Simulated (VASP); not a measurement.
## Rh: single point with PBE

Crystal: Rh.

```
Rh
1.0
     0.00000    1.91779    1.91779
     1.91779    0.00000    1.91779
     1.91779    1.91779    0.00000
Rh
1
Direct
  0.00000 0.00000 0.00000
```

- Program: VASP 6.6.1
- Task: single point
- Functional: PBE
- Potentials or basis: VASP PAW PBE potentials, release 64 (Rh_pv)
- Cutoff: 500 eV
- k mesh: 8 × 8 × 8
- Occupations: gaussian, width 0.1 eV
- Spin: no spin polarisation
- Dipole correction: no
- Further INCAR settings: ALGO = Normal; EDIFF = 1e-06; NBANDS = 14

```
Pressure               : -0.2 GPa
Band gap on the k mesh : zero (an odd number of electrons rules out a gap without spin polarisation)
```

Levels at points of the mesh, in eV from the Fermi level:
```csv
k point,band 3,band 4,band 5,band 6,band 7,band 8,band 9,band 10,band 11,band 12
"(0.00, 0.00, 0.00)",-46.33,-7.80,-2.97,-2.97,-2.97,-0.96,-0.96,15.97,20.64,21.30
"(0.50, 0.00, 0.00)",-46.43,-5.93,-3.04,-3.04,0.53,0.53,0.73,8.36,15.47,20.64
"(0.50, 0.50, 0.00)",-46.58,-6.09,-5.74,0.51,0.93,0.93,3.20,11.93,13.14,13.14
```

It took 2.9 s on 1 thread of AMD EPYC 9R45 96-Core Processor (Zen 5), with other jobs on the host, peak memory 0.09 GiB.
